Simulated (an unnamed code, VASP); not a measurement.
## KI: VASP beside the unnamed code

Contents of POSCAR:

```
KI
1.0
    0.0000000000      3.4397279112      3.5711555981
    3.4397279112      0.0000000000      3.5711555981
    3.4397279112      3.4397279112      0.0000000000
K I
1 1
Direct
    0.0000000000      0.0000000000      0.0000000000
    0.5000000000      0.5000000000      0.5000000000
```

Contents of INCAR.step1:

```
SYSTEM = KI
  PREC = Accurate
  ENCUT = 520
  ISMEAR = 0
  SIGMA = 0.01
  LREAL = .False.
  LASPH = .True.
  NELM = 60
  NBANDS = 15
  GGA = PE
  ALGO = Normal
  EDIFF = 1E-4
  LWAVE = .True.
  LCHARG = .False.
```

File INCAR.step2:

```
SYSTEM = KI
  PREC = Accurate
  ENCUT = 520
  EDIFF = 1E-6
  ISMEAR = 0
  SIGMA = 0.01
  LREAL = .False.
  LASPH = .True.
  NELM = 60
  ALGO = Normal
  ISIF = 2
  LWAVE = .False.
  LCHARG = .True.
  METAGGA = R2SCAN
  LMIXTAU = .True.
  LELF = .True.
  LVHAR = .True.
  NBANDS = 15
  ISTART = 1
```

The input KPOINTS:

```
Automatic mesh
0
Gamma
  6 6 6
  0 0 0
```

Input for the unnamed code:

```yaml
crystal:
  lattice:
    - [0.0, 3.4397279112, 3.5711555981]
    - [3.4397279112, 0.0, 3.5711555981]
    - [3.4397279112, 3.4397279112, 0.0]
  atoms:
    - { symbol: K, position: [0.0, 0.0, 0.0] }
    - { symbol: I, position: [0.5, 0.5, 0.5] }
kpoints:
  mp_grid: { grid: [6, 6, 6] }
  band_path:
    path:
      - [0.0, 0.0, 0.0]
      - [0.5, 0.0, 0.5]
      - [0.625, 0.25, 0.625]
      - [0.375, 0.375, 0.75]
      - [0.5, 0.5, 0.5]
      - [0.5, 0.25, 0.75]
    npoints: 1
hamiltonian:
  xc: r2scan
scf:
  occupations: { method: fixed }
  n_extra_bands: 4
output:
  forces: true
  stress: true
  eigenvalues: true
```

Change from the starting cell: epitaxial_xy strain -3.0%.

Alike in both runs: task single point; functional r2SCAN; k mesh 6 × 6 × 6; no spin polarisation.

|  | VASP | unnamed code |
| --- | --- | --- |
| version | VASP 6.6.1 | unnamed code |
| potentials or method | VASP PAW PBE potentials, release 64 (K_sv, I) | plane waves, PAW |
| plane-wave cutoff (eV) | 520 | 500 |
| occupations | gaussian, width 0.01 eV | fixed |
| valence electrons in the cell | 16 | 26 |

```tsv
	VASP	unnamed code	unnamed code less VASP
gap on the k mesh at the Fermi level (eV)	4.71	4.71	+0.003
pressure (GPa)	0.8	0.8	0.00
traceless stress, the component that is largest in VASP (GPa)	-0.84	-0.83	+0.008
```

VASP's potentials were made for PBE, not for r2SCAN. VASP's potentials hold 16 valence electrons a cell and the unnamed code's 26, so a difference there can come from the potentials and not from the codes.

Neither program's run includes spin-orbit coupling.
